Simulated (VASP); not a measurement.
# P (P6_3/mmc) in VASP: further runs, part 2 of 2

VASP 6.6.1. The steps go on from the part before.

## 3. Single point, PBE (7.26 Å³/atom)

File POSCAR:

```
P
1.0
    2.1718779420      0.0000000000      0.0000000000
   -1.0859389710      1.8809014717      0.0000000000
    0.0000000000      0.0000000000      3.5548886128
P
2
Direct
    0.3333333333      0.6666666667      0.2500000000
    0.6666666667      0.3333333333      0.7500000000
```

File INCAR.step1:

```
PREC = Accurate
ENCUT = 520
EDIFF = 1E-7
ISMEAR = -1
SIGMA = 0.05
LREAL = False
LASPH = True
NELM = 100
ALGO = Normal
ISIF = 2
LWAVE = False
LCHARG = True
GGA = PE
NBANDS = 12
```

File KPOINTS.step1:

```
regular mesh
0
Gamma
  17 17 10
```

File INCAR.step2:

```
PREC = Accurate
ENCUT = 520
EDIFF = 1E-7
ISMEAR = -5
SIGMA = 0.05
LREAL = False
LASPH = True
NELM = 100
ALGO = Normal
ISIF = 2
LWAVE = False
LCHARG = False
GGA = PE
LORBIT = 10
NEDOS = 1001
ICHARG = 11
```

File KPOINTS.step2:

```
regular mesh
0
Gamma
  26 26 15
```

Potentials or basis: VASP PAW PBE potentials, release 64 (P).

Launch:

```sh
$ cat potpaw_PBE.64/P/POTCAR > POTCAR
$ cp INCAR.step1 INCAR
$ cp KPOINTS.step1 KPOINTS
$ mpirun -np 1 vasp_std > vasp.out
$ cp INCAR.step2 INCAR
$ cp KPOINTS.step2 KPOINTS
$ mpirun -np 1 vasp_std > vasp.out
```

OUTCAR:

```text
PREC = Accurate
   ENCUT = 520
   EDIFF = 1E-7
   ISMEAR = -5
   LREAL = False
   LASPH = True
   NELM = 100
   ISIF = 2
   GGA = PE
   LORBIT = 10
   ICHARG = 11

 ion  position               nearest neighbor table
   1  0.333  0.667  0.250-   2 2.18   2 2.18   2 2.18   2 2.18   2 2.18   2 2.18
   2  0.667  0.333  0.750-   1 2.18   1 2.18   1 2.18   1 2.18   1 2.18   1 2.18

  LATTYP: Found a hexagonal cell.
 ALAT       =     2.1718779420
 C/A-ratio  =     1.6367810290

  Lattice vectors:

 A1 = (   2.1718779420,   0.0000000000,   0.0000000000)
 A2 = (  -1.0859389710,   1.8809014717,   0.0000000000)
 A3 = (   0.0000000000,   0.0000000000,   3.5548886128)

Analysis of symmetry for initial positions (statically):
=====================================================================
 Subroutine PRICEL returns:
 Original cell was already a primitive cell.

 Routine SETGRP: Setting up the symmetry group for a
 hexagonal supercell.

 Subroutine GETGRP returns: Found 24 space group operations
 (whereof 12 operations were pure point group operations)
 out of a pool of 24 trial point group operations.

The static configuration has the point symmetry D_3d.
 The point group associated with its full space group is D_6h.

Analysis of symmetry for dynamics (positions and initial velocities):
=====================================================================
 Subroutine PRICEL returns:
 Original cell was already a primitive cell.

 Routine SETGRP: Setting up the symmetry group for a
 hexagonal supercell.

 Subroutine GETGRP returns: Found 24 space group operations
 (whereof 12 operations were pure point group operations)
[... 129 lines left out ...]
   LORBIT       =     10    0 simple, 1 ext, 2 COOP (PROOUT), +10 PAW based schemes
   GGA     = PE    functional components
   LHFCALC =     F    Hartree Fock is set to
   AEXX    =    0.0000 exact exchange contribution
   IVDW    =     0    specifies the selected vdW correction
   LEPSILON=     F    determine dielectric tensor
   LRPA    =     F    only Hartree local field effects (RPA)
 non-spin polarized calculation
 Fermi weights with tetrahedron method with Bloechl corrections
  energy-cutoff  :      520.00
  volume of cell :       14.52
 maximum number of plane-waves:       401

 number of electron      10.0000001 magnetization

 Free energy of the ion-electron system (eV)
  ---------------------------------------------------
  ext. energy  EPLUGINS =         0.00000000
  ---------------------------------------------------
  free energy    TOTEN  =        -3.09451703 eV

  energy without entropy =       -3.09451703  energy(sigma->0) =       -3.09451703

 E-fermi :  22.9465     XC(G=0): -14.7245

 val. band max:       23.0499724328   @ k =   0.2308   0.0769   0.2667
 cond. band min:      22.7814592872   @ k =   0.2308   0.0385   0.4000
 fundamental gap:     -0.2685131455
 Fermi energy:        22.9464643519

 k-point     1 :       0.0000    0.0000    0.0000
  band No.  band energies     occupation
      1      -2.9499      2.00000
      2       7.6321      2.00000
      3       8.4617      2.00000
      4      32.8106      0.00000
      5      32.8106      0.00000
      6      33.5609      0.00000
      7      33.5609      0.00000
      8      35.2210      0.00000
      9      39.7520      0.00000
[... 265 lines left out ...]
 k-point    24 :       0.3846    0.0385    0.0000
  band No.  band energies     occupation
      1       3.5430      2.00000
      2      10.6497      2.00000
      3      13.7493      2.00000
      4      15.1719      2.00000
      5      21.1928      2.00000
      6      21.5251      2.12592
      7      24.4172      0.00000
      8      29.6337      0.00000
      9      33.8201      0.00000

 [... further k-points ...]

------------------------ aborting loop because EDIFF is reached ----------------------------------------

  FORCE on cell =-STRESS in cart. coord.  units (eV):
  Direction    XX          YY          ZZ          XY          YZ          ZX
  --------------------------------------------------------------------------------------
  -------------------------------------------------------------------------------------
  Total       21.4317366     21.4317366     21.2259565      0.0000000     -0.0000000      0.0000000
  in kB     2364.5063676   2364.5063676   2341.8031987      0.0000000     -0.0000000      0.0000000
  external PRESSURE =    2356.9386447 kB  Pullay stress =       0.0000000 kB

 VOLUME and BASIS-vectors are now :
 -----------------------------------------------------------------------------
  energy-cutoff  :      520.00
  volume of cell :       14.52
      direct lattice vectors                 reciprocal lattice vectors
     2.171877942  0.000000000  0.000000000     0.460431031  0.265829980  0.000000000
    -1.085938971  1.880901472  0.000000000     0.000000000  0.531659959  0.000000000
     0.000000000  0.000000000  3.554888613     0.000000000  0.000000000  0.281302766

 POSITION                                       TOTAL-FORCE (eV/Angst)
 -----------------------------------------------------------------------------------
     -0.00000      1.25393      0.88872        -0.000000      0.000000      0.000000
      1.08594      0.62697      2.66617         0.000000     -0.000000      0.000000
 -----------------------------------------------------------------------------------
    total drift:                               -0.000000      0.000000     -0.000000

  FREE ENERGIE OF THE ION-ELECTRON SYSTEM (eV)
  ---------------------------------------------------
  free  energy   TOTEN  =        -3.0945170302 eV

  energy  without entropy=       -3.0945170302  energy(sigma->0) =       -3.09451703

 total charge

# of ion       s       p       d       tot
------------------------------------------
    1        1.066   1.588   0.000   2.654
    2        1.066   1.588   0.000   2.654
--------------------------------------------------
tot          2.132   3.177   0.000   5.308
```

OUTCAR.step1:

```text
PREC = Accurate
   ENCUT = 520
   EDIFF = 1E-7
   ISMEAR = -1
   LREAL = False
[... 584 lines left out ...]
     -0.00000      1.25393      0.88872        -0.000000      0.000000      0.000000
      1.08594      0.62697      2.66617         0.000000      0.000000      0.000000
 -----------------------------------------------------------------------------------
    total drift:                               -0.000000      0.000000     -0.000000

  FREE ENERGIE OF THE ION-ELECTRON SYSTEM (eV)
  ---------------------------------------------------
  free  energy   TOTEN  =        -3.0980420887 eV

  energy  without entropy=       -3.0920882711  energy(sigma->0) =       -3.09506518
```

OSZICAR.step1:

```text
N       E                     dE             d eps       ncg     rms          rms(c)
DAV:   1     0.266362210020E+02    0.26636E+02   -0.52717E+03  4792   0.785E+02
DAV:   2    -0.244959711199E+01   -0.29086E+02   -0.27614E+02  6208   0.138E+02
DAV:   3    -0.318803544891E+01   -0.73844E+00   -0.73411E+00  6220   0.184E+01
DAV:   4    -0.318941023083E+01   -0.13748E-02   -0.13743E-02  5608   0.936E-01
DAV:   5    -0.318941273552E+01   -0.25047E-05   -0.25053E-05  6032   0.355E-02    0.210E+01
DAV:   6    -0.313071967931E+01    0.58693E-01   -0.90282E-03  5356   0.606E-01    0.122E+01
DAV:   7    -0.309808323190E+01    0.32636E-01   -0.18978E-02  5252   0.880E-01    0.132E-01
DAV:   8    -0.309804451210E+01    0.38720E-04   -0.85606E-05  6368   0.779E-02    0.620E-02
DAV:   9    -0.309804244511E+01    0.20670E-05   -0.45586E-06  5856   0.163E-02    0.112E-02
DAV:  10    -0.309804234253E+01    0.10258E-06   -0.18046E-07  4972   0.301E-03    0.583E-03
DAV:  11    -0.309804211700E+01    0.22553E-06   -0.80587E-09  3348   0.700E-04    0.111E-03
DAV:  12    -0.309804208869E+01    0.28309E-07   -0.64830E-10  2996   0.211E-04
   1 F= -.30980421E+01 E0= -.30950652E+01  d E =-.595382E-02
```

It took 37 s on 1 thread of Intel Xeon Platinum 8259CL at 2.50GHz (Skylake/Cascade Lake), shared host; peak memory 0.18 GiB.

Results:

| Quantity | Value |
| --- | --- |
| Valence electrons inside the program's atomic spheres | P 2.65 |

Levels at points of the mesh, in eV from the Fermi level:
```
           k point  band 1  band 2  band 3  band 4  band 5  band 6  band 7  band 8  band 9
(0.00, 0.00, 0.00)  -25.90  -15.31  -14.48    9.86    9.86   10.61   10.61   12.27   16.81
(0.50, 0.00, 0.00)  -16.19  -16.05   -6.70   -5.51   -5.02   -4.26    1.75    5.44   11.30
```

## 4. Single point, PBE (14.52 Å³/atom)

This run uses another cell than the first one, of 14.52 Å³/atom.

File POSCAR:

```
P
1.0
    2.7055106042      0.0000000000      0.0000000000
   -1.3527553021      2.3430409135      0.0000000000
    0.0000000000      0.0000000000      4.5817178504
P
2
Direct
    0.3333333333      0.6666666667      0.2500000000
    0.6666666667      0.3333333333      0.7500000000
```

File INCAR.step1:

```
ALGO = Normal ; EDIFF = 1E-6
ENCUT = 520 ; GGA = PE
ISIF = 2 ; ISMEAR = -1
LASPH = T ; LCHARG = T
LREAL = F ; LWAVE = F
NBANDS = 12 ; NELM = 60
PREC = Accurate ; SIGMA = 0.05
```

File KPOINTS.step1:

```
k-points
0
Gamma
  17 17 10
```

File INCAR.step2:

```
ALGO = Normal ; EDIFF = 1E-6
ENCUT = 520 ; GGA = PE
ICHARG = 11 ; ISIF = 2
ISMEAR = -5 ; LASPH = T
LCHARG = F ; LORBIT = 10
LREAL = F ; LWAVE = F
NEDOS = 2001 ; NELM = 60
PREC = Accurate ; SIGMA = 0.05
```

File KPOINTS.step2:

```
k-points
0
Gamma
  26 26 15
```

Potentials or basis: VASP PAW PBE potentials, release 64 (P).

Launch:

```sh
$ cat potpaw_PBE.64/P/POTCAR > POTCAR
$ cp INCAR.step1 INCAR
$ cp KPOINTS.step1 KPOINTS
$ mpirun -np 1 vasp_std > vasp.out
$ cp INCAR.step2 INCAR
$ cp KPOINTS.step2 KPOINTS
$ mpirun -np 1 vasp_std > vasp.out
```

OUTCAR:

```text
EDIFF = 1E-6
   ENCUT = 520
   GGA = PE
   ICHARG = 11
   ISIF = 2
   ISMEAR = -5
   LASPH = T
   LORBIT = 10
   LREAL = F
   NELM = 60
   PREC = Accurate

 ion  position               nearest neighbor table
   1  0.333  0.667  0.250-   2 2.77   2 2.77   2 2.77   2 2.77   2 2.77   2 2.77
   2  0.667  0.333  0.750-   1 2.77   1 2.77   1 2.77   1 2.77   1 2.77   1 2.77

  LATTYP: Found a hexagonal cell.
 ALAT       =     2.7055106042
 C/A-ratio  =     1.6934762123

  Lattice vectors:

 A1 = (   2.7055106042,   0.0000000000,   0.0000000000)
 A2 = (  -1.3527553021,   2.3430409135,   0.0000000000)
 A3 = (   0.0000000000,   0.0000000000,   4.5817178504)

Analysis of symmetry for initial positions (statically):
=====================================================================
 Subroutine PRICEL returns:
 Original cell was already a primitive cell.

 Routine SETGRP: Setting up the symmetry group for a
 hexagonal supercell.

 Subroutine GETGRP returns: Found 24 space group operations
 (whereof 12 operations were pure point group operations)
 out of a pool of 24 trial point group operations.

The static configuration has the point symmetry D_3d.
 The point group associated with its full space group is D_6h.

Analysis of symmetry for dynamics (positions and initial velocities):
=====================================================================
 Subroutine PRICEL returns:
 Original cell was already a primitive cell.

 Routine SETGRP: Setting up the symmetry group for a
 hexagonal supercell.

 Subroutine GETGRP returns: Found 24 space group operations
 (whereof 12 operations were pure point group operations)
 out of a pool of 24 trial point group operations.

The dynamic configuration has the point symmetry D_3d.
 The point group associated with its full space group is D_6h.

 Subroutine INISYM returns: Found 24 space group operations
 (whereof 12 operations are pure point group operations),
[... 127 lines left out ...]
   LEPSILON=     F    determine dielectric tensor
   LRPA    =     F    only Hartree local field effects (RPA)
 non-spin polarized calculation
 Fermi weights with tetrahedron method with Bloechl corrections
  energy-cutoff  :      520.00
  volume of cell :       29.04
 maximum number of plane-waves:       803
 NGX is ok and might be reduce to    20

 number of electron      10.0000001 magnetization

 Free energy of the ion-electron system (eV)
  ---------------------------------------------------
  ext. energy  EPLUGINS =         0.00000000
  ---------------------------------------------------
  free energy    TOTEN  =        -9.11861089 eV

  energy without entropy =       -9.11861089  energy(sigma->0) =       -9.11861089

 E-fermi :   9.8084     XC(G=0): -11.4858

 val. band max:        9.9178776541   @ k =   0.1538   0.1154   0.4000
 cond. band min:       9.7074757844   @ k =   0.4231   0.0769   0.0667
 fundamental gap:     -0.2104018698
 Fermi energy:         9.8083883015

 k-point     1 :       0.0000    0.0000    0.0000
  band No.  band energies     occupation
      1      -6.5471      2.00000
      2      -1.1870      2.00000
      3       1.6771      2.00000
      4      14.9925      0.00000
      5      14.9925      0.00000
      6      16.0283      0.00000
      7      16.6414      0.00000
      8      16.6414      0.00000
      9      20.3695      0.00000
[... 265 lines left out ...]
 k-point    24 :       0.3846    0.0385    0.0000
  band No.  band energies     occupation
      1      -2.4578      2.00000
      2       1.8522      2.00000
      3       3.7055      2.00000
      4       5.5154      2.00000
      5       7.6173      2.00000
      6      10.5182     -0.15961
      7      10.6984      0.00000
      8      14.5249      0.00000
      9      15.4427      0.00000

 [... further k-points ...]

------------------------ aborting loop because EDIFF is reached ----------------------------------------

  FORCE on cell =-STRESS in cart. coord.  units (eV):
  Direction    XX          YY          ZZ          XY          YZ          ZX
  --------------------------------------------------------------------------------------
  -------------------------------------------------------------------------------------
  Total       -0.0025119     -0.0025119      0.0734696      0.0000000      0.0000000      0.0000000
  in kB       -0.1385637     -0.1385637      4.0528526      0.0000000      0.0000000      0.0000000
  external PRESSURE =       1.2585751 kB  Pullay stress =       0.0000000 kB

 VOLUME and BASIS-vectors are now :
 -----------------------------------------------------------------------------
  energy-cutoff  :      520.00
  volume of cell :       29.04
      direct lattice vectors                 reciprocal lattice vectors
     2.705510604  0.000000000  0.000000000     0.369615997  0.213397895  0.000000000
    -1.352755302  2.343040913  0.000000000     0.000000000  0.426795791  0.000000000
     0.000000000  0.000000000  4.581717850     0.000000000  0.000000000  0.218258748

 POSITION                                       TOTAL-FORCE (eV/Angst)
 -----------------------------------------------------------------------------------
     -0.00000      1.56203      1.14543        -0.000000      0.000000      0.000000
      1.35276      0.78101      3.43629         0.000000     -0.000000      0.000000
 -----------------------------------------------------------------------------------
    total drift:                               -0.000000      0.000000      0.000000

  FREE ENERGIE OF THE ION-ELECTRON SYSTEM (eV)
  ---------------------------------------------------
  free  energy   TOTEN  =        -9.1186108909 eV

  energy  without entropy=       -9.1186108909  energy(sigma->0) =       -9.11861089

 total charge

# of ion       s       p       d       tot
------------------------------------------
    1        1.164   1.153   0.000   2.317
    2        1.164   1.153   0.000   2.317
--------------------------------------------------
tot          2.327   2.306   0.000   4.634
```

OUTCAR.step1:

```text
EDIFF = 1E-6
   ENCUT = 520
   GGA = PE
   ISIF = 2
   ISMEAR = -1
[... 584 lines left out ...]
 -----------------------------------------------------------------------------------
     -0.00000      1.56203      1.14543        -0.000000     -0.000000      0.000000
      1.35276      0.78101      3.43629         0.000000      0.000000      0.000000
 -----------------------------------------------------------------------------------
    total drift:                               -0.000000      0.000000      0.000000

  FREE ENERGIE OF THE ION-ELECTRON SYSTEM (eV)
  ---------------------------------------------------
  free  energy   TOTEN  =        -9.1318551436 eV

  energy  without entropy=       -9.1257433149  energy(sigma->0) =       -9.12879923
```

Run time: 74 s. Hardware: 1 thread of Intel Xeon Platinum 8259CL at 2.50GHz (Skylake/Cascade Lake), shared host; peak memory 0.24 GiB.

Results:

| Item | Value |
| --- | --- |
| Valence electrons inside the program's atomic spheres | P 2.32 |
